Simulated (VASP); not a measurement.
Set up this calculation in VASP 6.6.1, as the native input.

* Task: single point
* Functional: PBE
* Potentials or basis: VASP PAW PBE potentials, release 64 (Na_pv, I, Cl)
* Cutoff: 520 eV
* k mesh: 3 × 4 × 3
* Occupations: fermi-dirac, width 0.0184 eV
* Spin: no spin polarisation
* Dipole correction: no
* Further INCAR settings: ALGO = Normal; EDIFF = 1e-07; NBANDS = 38

The structure of Na2ICl lies in POSCAR:

```
Na2ICl
1.0
    7.2241800000      0.0000000000      0.0000000000
    0.0000000000      4.4303370000      0.0000000000
    0.0000400000      0.0000000000      7.4696030000
Na I Cl
4 2 2
Direct
    0.5330200000      0.0000000000      0.7436300000
    0.9982400000      0.5000000000      0.7563400000
    0.5330200000      0.0000000000      0.2563800000
    0.9982400000      0.5000000000      0.2436600000
    0.1738600000      0.0000000000      0.5000000000
    0.3570000000      0.5000000000      0.0000000000
    0.6809100000      0.5000000000      0.5000000000
    0.8507200000      0.0000000000      0.0000000000
```

The input as run:

INCAR

```
SYSTEM = Na2ICl
ALGO     = Normal         ! electronic algorithm
EDIFF    = 1E-7           ! SCF threshold, eV
ENCUT    = 520            ! plane-wave cutoff, eV
GGA      = PE             ! functional
ISIF     = 2              ! what is computed and relaxed
ISMEAR   = -1             ! smearing method
LASPH    = .True.         ! aspherical terms in the spheres
LCHARG   = .False.        ! write CHGCAR
LREAL    = .False.        ! projectors in reciprocal space
LWAVE    = .False.        ! write WAVECAR
NBANDS   = 38             ! bands
NELM     = 80             ! most SCF steps
PREC     = Accurate       ! precision mode
SIGMA    = 0.0184         ! smearing width, eV
```

KPOINTS

```
k-points
0
Gamma
  3 4 3
  0 0 0
```

Potentials or basis: VASP PAW PBE potentials, release 64 (Na_pv, I, Cl).

Run with:

```console
$ cat potpaw_PBE.64/Na_pv/POTCAR potpaw_PBE.64/I/POTCAR potpaw_PBE.64/Cl/POTCAR > POTCAR
$ mpirun -np 1 vasp_std > vasp.out
```

Results of the run:

```
Pressure               : -0.5 GPa
Largest force          : 0.192 eV/Å
Band gap on the k mesh : 3.47 eV
```

Caveat: spin-orbit coupling is left out, which moves the levels of the heavy elements.

Run time: 2.2 min on 1 thread of Intel(R) Xeon(R) Platinum 8488C (Sapphire Rapids) (shared host), peak memory 0.37 GiB.
